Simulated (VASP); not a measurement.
Crystal: Cr.

```xyz
1
Lattice="-1.4420 1.4420 1.4420 1.4420 -1.4420 1.4420 1.4420 1.4420 -1.4420" Properties=species:S:1:pos:R:3 pbc="T T T"
Cr    0.0000    0.0000    0.0000
```

Base run:

- Program: VASP 6.6.1
- Functional: PBE
- Potentials or basis: VASP PAW PBE potentials, release 64 (Cr_pv)
- Cutoff: 500 eV
- k mesh: 13 × 13 × 13
- Occupations: fermi-dirac, width 0.05 eV
- Spin: collinear spin, ferromagnetic start
- Starting moments: [1.74] μB
- Fixed moment: 1.8 μB

Its results: pressure 14.5 GPa; site moments Cr +1.68 μB.

Question: After a change of settings the same cell gave: pressure 2.5 GPa; site moments Cr +1.12 μB. Which change was it?
A. fixed moment from 1.8 μB to 2.4 μB; moments at the start from [1.74] to [2.31]
B. fixed moment from 1.8 μB to 3.6 μB; moments at the start from [1.74] to [3.42]
C. fixed moment from 1.8 μB to 1.2 μB; moments at the start from [1.74] to [1.16]
D. fixed moment from 1.8 μB to 0.6 μB; moments at the start from [1.74] to [0.58]

Answer: C.

Caveats: the total moment is fixed, so each spin has its own Fermi level and the state may be an excited one; the cell stands under pressure (at least some runs).

Cost: 6 timed runs behind this (PBE single point) needed 14 to 40 s of wall time each (median 24 s), on one MPI rank of Intel Xeon (Emerald Rapids) or Intel Xeon 8481C. Launch command: `mpirun -np 1 vasp_std > vasp.out`. The hosts were shared with other jobs.
